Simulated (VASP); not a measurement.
Here is a VASP 6.6.1 calculation.

The input POSCAR:

```
C
1.0
    1.2072315714     -2.0910011695      0.0000000000
    1.2072315714      2.0910011695      0.0000000000
    0.0000000000      0.0000000000      7.0516656603
C
4
Direct
    0.0833800000      0.9166200000      0.7531400000
    0.5833800000      0.4166200000      0.2468600000
    0.9166200000      0.0833800000      0.2468600000
    0.4166200000      0.5833800000      0.7531400000
```

File INCAR.step1:

```
SYSTEM = C
PREC = Accurate
ENCUT = 520
ISMEAR = 1
SIGMA = 0.1
LREAL = .FALSE.
LASPH = .TRUE.
NELM = 80
NBANDS = 16
GGA = PE
ALGO = Normal
EDIFF = 1E-4
LWAVE = .TRUE.
LCHARG = .FALSE.
```

The input INCAR.step2:

```
SYSTEM = C
PREC = Accurate
ENCUT = 520
EDIFF = 1E-6
ISMEAR = 1
SIGMA = 0.1
LREAL = .FALSE.
LASPH = .TRUE.
NELM = 80
ALGO = Normal
ISIF = 2
LWAVE = .FALSE.
LCHARG = .FALSE.
METAGGA = R2SCAN
LMIXTAU = .TRUE.
NBANDS = 16
ISTART = 1
```

The input KPOINTS:

```
regular mesh
0
G
  11 11 4
  0 0 0
```

Potentials or basis: VASP PAW PBE potentials, release 64 (C).

Command:

```console
$ cat potpaw_PBE.64/C/POTCAR > POTCAR
$ cp INCAR.step1 INCAR
$ mpirun -np 1 vasp_std > vasp.out
$ cp INCAR.step2 INCAR
$ mpirun -np 1 vasp_std > vasp.out
```

(1) Predict the largest force.

(2) Predict the pressure.

## Answers

(1) 0.047 eV/Å.

(2) 15.6 GPa.

Caveat: the stress differs along the axes, from 0 to 24 GPa; the PAW data sets were made with another functional, which shifts forces and pressure a little.

The r2SCAN single point behind this (4 atoms in its input) needed 81 s on one MPI rank of Intel Xeon 6975P-C (Granite Rapids). The host was shared, so the time is rough.
